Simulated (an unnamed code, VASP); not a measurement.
**Two plane-wave programs on CdSi2**

The input INCAR:

```
PREC = Accurate
ENCUT = 600
EDIFF = 1E-7
ISMEAR = 0
SIGMA = 0.1
LREAL = F
LASPH = T
NELM = 80
ALGO = Normal
ISIF = 3
LWAVE = F
LCHARG = F
GGA = PE
IBRION = 2
NSW = 90
EDIFFG = -0.04
```

Contents of KPOINTS:

```
regular mesh
0
Gamma
  4 4 4
```

File POSCAR:

```
CdSi2
1.0
   -2.9805377500      2.9805377500      2.6229270600
    2.9805377500     -2.9805377500      2.6229270600
    2.9805377500      2.9805377500     -2.6229270600
Cd Si
2 4
Direct
    0.2500000000      0.2500000000      0.0000000000
    0.7500000000      0.7500000000      0.0000000000
    0.6579999900      0.1579999900      0.8159999800
    0.1579999900      0.3420000100      0.5000000000
    0.3420000100      0.8420000100      0.1840000200
    0.8420000100      0.6579999900      0.5000000000
```

Input for the unnamed code:

```yaml
crystal:
  lattice:
    - [-2.98053775, 2.98053775, 2.62292706]
    - [2.98053775, -2.98053775, 2.62292706]
    - [2.98053775, 2.98053775, -2.62292706]
  atoms:
    - { symbol: Cd, position: [0.25, 0.25, 0.0] }
    - { symbol: Cd, position: [0.75, 0.75, 0.0] }
    - { symbol: Si, position: [0.65799999, 0.15799999, 0.81599998] }
    - { symbol: Si, position: [0.15799999, 0.34200001, 0.5] }
    - { symbol: Si, position: [0.34200001, 0.84200001, 0.18400002] }
    - { symbol: Si, position: [0.84200001, 0.65799999, 0.5] }
basis:
  ecutwfc: 420
kpoints:
  mp_grid: { grid: [4, 4, 4] }
hamiltonian:
  xc: pbe
scf:
  occupations: { method: gaussian, width: 0.1 }
  lower_state_search: "off"
output:
  forces: true
  stress: true
  eigenvalues: true
relax:
  adjacent_minimum: "off"
  f_tol: 0.04
  max_steps: 70
  cell: { stress_tol: 0.4 }
```

Change from the starting cell: species swapped into the RhPb2 type (I4/mcm, No. 140).

Alike in both runs: task relaxation of cell and atoms; functional PBE; k mesh 4 × 4 × 4; occupations gaussian, width 0.1 eV; no spin polarisation.

|  | VASP | unnamed code |
| --- | --- | --- |
| version | VASP 6.6.1 | unnamed code |
| potentials or method | VASP PAW PBE potentials, release 64 (Cd, Si), cutoff 600 eV | scalar-relativistic, plane waves, PAW |
| valence electrons in the cell | 40 | 56 |

```tsv
	VASP	unnamed code	unnamed code less VASP
gap on the k mesh at the Fermi level, each at its own relaxed structure (eV)	none	none	-
relaxed volume (Å³/atom)	19.66	19.55	-0.111
relaxed cell length with the largest relative difference (Å)	5.352	5.342	-0.0101
```

A gap of «none» marks a metal or a gap that the smearing closes. VASP's potentials hold 40 valence electrons a cell and the unnamed code's 56, so a difference there can come from the potentials and not from the codes.

The k mesh is coarse, so the values compare programs but aren't converged. Noted on VASP's run: the volume moved by over 15 %.

How long it took:

|  | unnamed code | VASP |
| --- | --- | --- |
| wall time | 20 s | not given |
| run on | 1 thread | 1 core |
| processor | Arm Neoverse V2 | Intel Xeon 8259CL |
| launch command | `dft run input.yaml --threads 1 --pin off --max-ram 2560MiB --backend cpu --events-out ev --progress --plain --runs-dir out` | `mpirun -np 1 vasp_std > vasp.out` |

Each time is that of a single run on a shared host, so it is rough. The unnamed code's time covers its whole relaxation, of 9 steps. The unnamed code was a development build.
